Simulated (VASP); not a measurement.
Set up this calculation in VASP 6.6.1, as the native input.

| Item | Value |
| --- | --- |
| Task | relaxation of cell and atoms |
| Functional | LDA |
| Potentials or basis | VASP PAW LDA potentials, release 64 (Si, C) |
| Cutoff | 600 eV |
| k mesh | 9 × 9 × 4 |
| Occupations | gaussian, width 0.1 eV |
| Spin | no spin polarisation |
| Dipole correction | no |
| Further INCAR settings | ALGO = Normal; EDIFF = 1e-07; IBRION = 2; EDIFFG = -0.05; NSW = 100; ISIF = 3 |

The structure of SiC lies in POSCAR:

```
SiC
1.0
    3.0759982064      0.0000000000      0.0000000000
   -1.5379991032      2.6638925888      0.0000000000
    0.0000000000      0.0000000000      5.0480000000
Si C
2 2
Direct
    0.3333333333      0.6666666667      0.0000000000
    0.6666666667      0.3333333333      0.5000000000
    0.3333333333      0.6666666667      0.3850000000
    0.6666666667      0.3333333333      0.8850000000
```

One way to write it, as run:

INCAR

```
ALGO = Normal
EDIFF = 1E-7
EDIFFG = -0.05
ENCUT = 600
GGA_COMPAT = F
IBRION = 2
ISIF = 3
ISMEAR = 0
LASPH = T
LCHARG = F
LREAL = F
LWAVE = F
NELM = 120
NELMIN = 4
NSW = 100
PREC = Accurate
SIGMA = 0.1
```

KPOINTS

```
k-points
0
Gamma
  9 9 4
```

Potentials or basis: VASP PAW LDA potentials, release 64 (Si, C).

The run is started by

```sh
$ cat potpaw_LDA.64/Si/POTCAR potpaw_LDA.64/C/POTCAR > POTCAR
$ mpirun -np 1 vasp_std > vasp.out
```

Results of the run:

The relaxed volume is 10.15 Å³/atom. The relaxed cell is a = 3.055 Å, b = 3.055 Å, c = 5.021 Å, α = 90.00°, β = 90.00°, γ = 120.00°, the space group after relaxing (to 0.1 Å) is P6_3mc (No. 186) and the energy gained by relaxing is 11.1 meV/atom. The ionic steps are 5, the pressure after relaxing is 0.2 GPa and the largest force after relaxing is 0.013 eV/Å. The band gap on the k mesh is 2.10 eV (least direct gap 3.95 eV).

Wall time 55 s on 1 thread of Intel Xeon 8481C, on a shared host, peak memory 0.16 GiB.
